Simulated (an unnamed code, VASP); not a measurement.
SnF5 in VASP and in the unnamed code

```
CELL_PARAMETERS angstrom
2.14762 1.23993 3.79603
-2.14762 1.23993 3.79603
0.00000 -2.47986 3.79603
ATOMIC_POSITIONS crystal
Sn 0.00000 0.00000 0.00000
F 0.00000 0.50000 0.00000
F 0.50000 0.00000 0.00000
F 0.00000 0.00000 0.50000
F 0.36238 0.36238 0.36238
F 0.63762 0.63762 0.63762
```

Change from the starting cell: species swapped into the MgCu5 type (R32, No. 155).

Alike in both runs: functional PBE; k mesh 12 × 12 × 12; occupations gaussian, width 0.1 eV; no spin polarisation.

The unnamed code relaxed the structure, and its values are those at the end. VASP's run is a single point on that final structure, the one shown.

|  | VASP | unnamed code |
| --- | --- | --- |
| version | VASP 6.6.1 | unnamed code |
| potentials or method | VASP PAW PBE potentials, release 64 (Sn_d, F) | scalar-relativistic, plane waves, PAW |
| plane-wave cutoff (eV) | 520 | 420 |
| valence electrons in the cell | 49 | 49 |

|  | VASP | unnamed code | unnamed code less VASP |
| --- | --- | --- | --- |
| gap on the k mesh at the Fermi level (eV) | none | none | - |
| pressure (GPa) | -0.2 | 0.0 | +0.16 |

A gap of «none» marks a metal or a gap that the smearing closes. The functional is the same, so the differences come from potentials, cutoffs and numerics.

Run times:

- unnamed code: 38 s of wall time on 1 thread of an Intel Xeon 6975P-C (Granite Rapids), started by `dft run input.yaml --threads 1 --pin off --max-ram 2560MiB --backend cpu --events-out ev --progress --plain --runs-dir out`.

Each time is that of a single run on a host shared with other jobs, which can slow it. The unnamed code's time covers its whole relaxation, of 5 steps. The unnamed code was a development build. These times show the scale of the cost.
